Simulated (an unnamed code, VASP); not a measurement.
**Zr4Cl: VASP beside the unnamed code**

```
Zr Cl
1.0
     4.83059    0.00000    0.00000
     0.00000    4.83059    0.00000
     0.00000    0.00000    4.83059
Zr Cl
4 1
Direct
  0.50000 0.00000 0.00000
  0.00000 0.50000 0.00000
  0.00000 0.00000 0.50000
  0.50000 0.50000 0.50000
  0.00000 0.00000 0.00000
```

Alike in both runs: functional PBE; k mesh 8 × 8 × 8; occupations gaussian, width 0.1 eV; no spin polarisation.

The unnamed code relaxed the structure, and its values are those at the end. VASP's run is a single point on that final structure, the one shown.

|  | VASP | unnamed code |
| --- | --- | --- |
| version | VASP 6.6.1 | unnamed code |
| potentials or method | VASP PAW PBE potentials, release 64 (Zr_sv, Cl) | scalar-relativistic, plane waves, PAW |
| plane-wave cutoff (eV) | 520 | 420 |
| valence electrons in the cell | 55 | 55 |

VASP gave:

```
gap on the k mesh at the Fermi level (eV) : none
pressure (GPa)                            : 0.1
```

Question: Which values does the unnamed code return?

Answer: gap on the k mesh at the Fermi level (eV): none; pressure (GPa): 0.0.

A gap of «none» marks a metal or a gap that the smearing closes. The functional is the same, so the differences come from potentials, cutoffs and numerics.

Cost of the runs:

- unnamed code: 23 s of wall time on 1 thread of an Intel Xeon Platinum 8488C (Sapphire Rapids), started by `dft run input.yaml --threads 1 --pin off --max-ram 2560MiB --backend cpu --events-out ev --progress --plain --runs-dir out`.

Each time is that of a single run on a host shared with other jobs, which can slow it. The unnamed code's time covers its whole relaxation, of 4 steps. The unnamed code was a development build.
